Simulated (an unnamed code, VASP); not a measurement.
Sb2H: VASP beside the unnamed code

```xyz
3
Lattice="2.1641 1.2494 4.2372 -2.1641 1.2494 4.2372 0.0000 -2.4989 4.2372" Properties=species:S:1:pos:R:3 pbc="T T T"
Sb    0.0000    0.0000    2.8382
Sb    0.0000    0.0000    9.8734
H     0.0000    0.0000    6.3558
```

Alike in both runs: functional r2SCAN; k mesh 12 × 12 × 12; occupations gaussian, width 0.1 eV; no spin polarisation.

The unnamed code relaxed the structure, and its values are those at the end. VASP's run is a single point on that final structure, the one shown.

|  | VASP | unnamed code |
| --- | --- | --- |
| version | VASP 6.6.1 | unnamed code |
| potentials or method | VASP PAW PBE potentials, release 64 (Sb, H) | scalar-relativistic, plane waves, PAW |
| plane-wave cutoff (eV) | 520 | 500 |
| valence electrons in the cell | 11 | 31 |

```tsv
	VASP	unnamed code	unnamed code less VASP
gap on the k mesh at the Fermi level (eV)	none	none	-
pressure (GPa)	0.0	0.0	-0.06
rms of the force components (eV/Å)	0.019	0.002	-0.0167
```

VASP's potentials were made for PBE, not for r2SCAN. A gap of «none» marks a metal or a gap that the smearing closes. With one functional, cell and mesh, what is left measures potentials, basis and numerics. VASP's potentials hold 11 valence electrons a cell and the unnamed code's 31, so a difference there can come from the potentials and not from the codes.

Spin-orbit coupling is off throughout.

Time and hardware:

- unnamed code: 65 s of wall time on 2 threads of an AMD EPYC 7R13 (Zen 3), started by `dft run input.yaml --threads 2 --pin off --max-ram 5120MiB --backend cpu --events-out ev --progress --plain --runs-dir out`.

Each time is that of a single run on a host shared with other jobs, which can slow it. The unnamed code's time covers its whole relaxation, of 6 steps. The unnamed code was a development build.
